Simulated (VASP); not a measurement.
A run of VASP 6.6.1 is set up as follows.

INCAR

```
SYSTEM = InSe
PREC = Accurate
ENCUT = 520
EDIFF = 1E-6
ISMEAR = 0
SIGMA = 0.05
LREAL = .False.
LASPH = .True.
NELM = 100
ALGO = Normal
ISIF = 2
LWAVE = .False.
LCHARG = .False.
LDIPOL = .True.
IDIPOL = 3
DIPOL = 0.5 0.5 0.412
GGA = PE
IVDW = 12
NBANDS = 48
```

The input KPOINTS:

```
regular mesh
0
Gamma
  9 9 1
  0 0 0
```

The input POSCAR:

```
InSe
1.0
    4.0266104108      0.0000000000      0.0000000000
   -2.0133052054      3.4871469069      0.0000000000
    0.0000000000      0.0000000000     28.2707105452
Se In
4 4
Direct
    0.0000000000      0.0000000000      0.1591753413
    0.0000000000      0.0000000000      0.3496677332
    0.8888888889      0.4444444444      0.4738244994
    0.8888888889      0.4444444444      0.6643168913
    0.6666666667      0.3333333333      0.2049979888
    0.6666666667      0.3333333333      0.3038451603
    0.2222222222      0.1111111111      0.5196471469
    0.2222222222      0.1111111111      0.6184943184
```

Potentials or basis: VASP PAW PBE potentials, release 64 (Se, In_d).

The run is started by

```console
$ cat potpaw_PBE.64/Se/POTCAR potpaw_PBE.64/In_d/POTCAR > POTCAR
$ mpirun -np 1 vasp_std > vasp.out
```

(1) Predict the band gap on the k mesh.

(2) Estimate the dispersion energy per atom.

(3) What does it give for the largest force?

## Answers

(1) 1.21 eV (least direct gap 1.26 eV).

(2) -0.249 eV.

(3) 0.069 eV/Å.

Caveat: the cell differs from its parent crystal (layers slid over each other); spin-orbit coupling is left out, which moves the levels of the heavy elements.

Timing: the PBE+D3(BJ) single point behind this (8 atoms in its input) needed 19 min of wall time on one MPI rank of Intel Xeon (Emerald Rapids). The host was shared with other jobs.
